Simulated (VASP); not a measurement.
Set up this calculation in VASP 6.6.1, as the native input.

| Property | Result |
| --- | --- |
| Task | relaxation of cell and atoms |
| Functional | PBEsol |
| Potentials or basis | VASP PAW PBE potentials, release 64 (Hf_pv) |
| Cutoff | 500 eV |
| k mesh | 24 × 24 × 14 |
| Occupations | gaussian, width 0.1 eV |
| Spin | no spin polarisation |
| Target pressure | 100 GPa |
| Dipole correction | no |
| Further INCAR settings | ALGO = Normal; EDIFF = 1e-07; IBRION = 2; EDIFFG = -0.004; NSW = 70; ISIF = 3 |

The structure of Hf lies in POSCAR:

```
Hf
1.0
    2.7545399761      0.0000000000      0.0000000000
   -1.3772699880      2.3855015950      0.0000000000
    0.0000000000      0.0000000000      4.5665341955
Hf
2
Direct
    0.3333333333      0.6666666667      0.2500000000
    0.6666666667      0.3333333333      0.7500000000
```

These files were run (other wordings do the same):

INCAR

```
SYSTEM = Hf
PREC = Accurate
ENCUT = 500
EDIFF = 1E-7
ISMEAR = 0
SIGMA = 0.1
LREAL = .FALSE.
LASPH = .TRUE.
NELM = 120
ALGO = Normal
ISIF = 3
LWAVE = .FALSE.
LCHARG = .FALSE.
GGA = PS
IBRION = 2
NSW = 70
EDIFFG = -0.004
PSTRESS = 1000.0
GGA_COMPAT = .FALSE.
NELMIN = 4
```

KPOINTS

```
Automatic mesh
0
G
  24 24 14
  0 0 0
```

Potentials or basis: VASP PAW PBE potentials, release 64 (Hf_pv).

Launch:

```bash
$ cat potpaw_PBE.64/Hf_pv/POTCAR > POTCAR
$ mpirun -np 1 vasp_std > vasp.out
```

Results of the run:

```
Relaxed volume                                             : 13.96 Å³/atom
Relaxed cell                                               : a = 2.676 Å, b = 2.676 Å, c = 4.502 Å, α = 90.00°, β = 90.00°, γ = 120.00°
Space group after relaxing (to 0.1 Å)                      : P6_3/mmc (No. 194)
Energy change on relaxing (the run minimises the enthalpy) : +564.4 meV/atom
Ionic steps                                                : 7
Pressure after relaxing                                    : 100.0 GPa
Band gap on the k mesh                                     : zero (bands 10 and 11 overlap by 2.07 eV)
```

Caveat: the cell is relaxed towards a set pressure, so the run minimises the enthalpy, not the energy; the PAW data sets were made with another functional, which shifts forces and pressure a little; spin-orbit coupling is left out, which moves the levels of the heavy elements.

Wall time 12 min on 1 thread of Oxide Virtual Turin-like Processor, on a shared host, peak memory 0.26 GiB.
